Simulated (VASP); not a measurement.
Here is a VASP 6.6.1 calculation.

File POSCAR:

```
NaH13O7
1.0
    6.6282230000      0.0000000000      0.0000000000
    0.0000000000      6.6282230000      0.0000000000
    0.0000000000      0.0000000000      6.6282230000
O H Na
7 13 1
Direct
    0.7355666821     -0.0175914419      0.5257970349
    0.6828979653      0.2561621720      0.8679400195
    0.3586632496      0.7744307939      0.8208836667
    0.0444161278      0.1634072963      0.3185770907
    0.4770207641      0.7296676651      0.2459482730
    0.9931017710      0.6361433524      0.6922368182
    0.2717621299      0.4756629341      0.4350034693
    0.8306600427      0.0600311728      0.4343999893
    0.6570841084     -0.1038438206      0.4398313092
    0.7779309779      0.2085325132      0.9727343211
    0.6940170842      0.1701059243      0.7437136620
    0.3373754926      0.8378112806      0.6948770432
    0.2489505860      0.6801370443      0.8388371966
    0.1412294064      0.0613437418      0.3461863006
    0.1264290595      0.2834243809      0.3641247435
    0.4021439834      0.8090252848      0.1543852704
    0.3869815484      0.6360075694      0.3284289017
    1.0884516106      0.5750862637      0.5910030486
    0.9480821632      0.7625271509      0.6196230875
    0.3900442094      0.4496680332      0.5129127369
    0.6301689005      0.6141163325      0.9055669974
```

File INCAR.step1:

```
  ALGO = Normal
  EDIFF = 1E-5
  ENCUT = 930
  GGA = PE
  GGA_COMPAT = F
  ISMEAR = -1
  LASPH = T
  LCHARG = F
  LREAL = Auto
  LWAVE = T
  NBANDS = 48
  NELM = 120
  PREC = Accurate
  SIGMA = 0.05
```

File INCAR.step2:

```
  ALGO = Normal
  EDIFF = 1E-6
  ENCUT = 930
  GGA_COMPAT = F
  ISIF = 2
  ISMEAR = -1
  ISTART = 1
  LASPH = T
  LCHARG = F
  LMIXTAU = T
  LREAL = Auto
  LWAVE = F
  METAGGA = R2SCAN
  NBANDS = 48
  NELM = 120
  PREC = Accurate
  SIGMA = 0.05
```

Contents of KPOINTS:

```
k-points
0
Gamma
  1 1 1
```

Potentials or basis: VASP PAW PBE potentials, release 64 (O, H, Na_sv).

Launch:

```sh
$ cat potpaw_PBE.64/O/POTCAR potpaw_PBE.64/H/POTCAR potpaw_PBE.64/Na_sv/POTCAR > POTCAR
$ cp INCAR.step1 INCAR
$ mpirun -np 1 vasp_gam > vasp.out
$ cp INCAR.step2 INCAR
$ mpirun -np 1 vasp_gam > vasp.out
```

Task: Predict the largest force.

Result: 1.881 eV/Å.

Task: Predict the pressure.

Result: -1.0 GPa.

Stress tensor (GPa, compression positive):
```
-0.43 -0.22  0.80
-0.22 -0.88 -0.61
 0.80 -0.61 -1.68
```

Caveat: the k points lie up to 0.95 Å⁻¹ apart, too coarse for converged energies, forces and pressures; the atoms stand as in a frame of molecular dynamics; the PAW data sets were made with another functional, which shifts forces and pressure a little.

Timing: the r2SCAN single point behind this (21 atoms in its input) needed 2.7 min of wall time on one MPI rank of AMD EPYC 9R45 (Zen 5). The host was shared with other jobs.
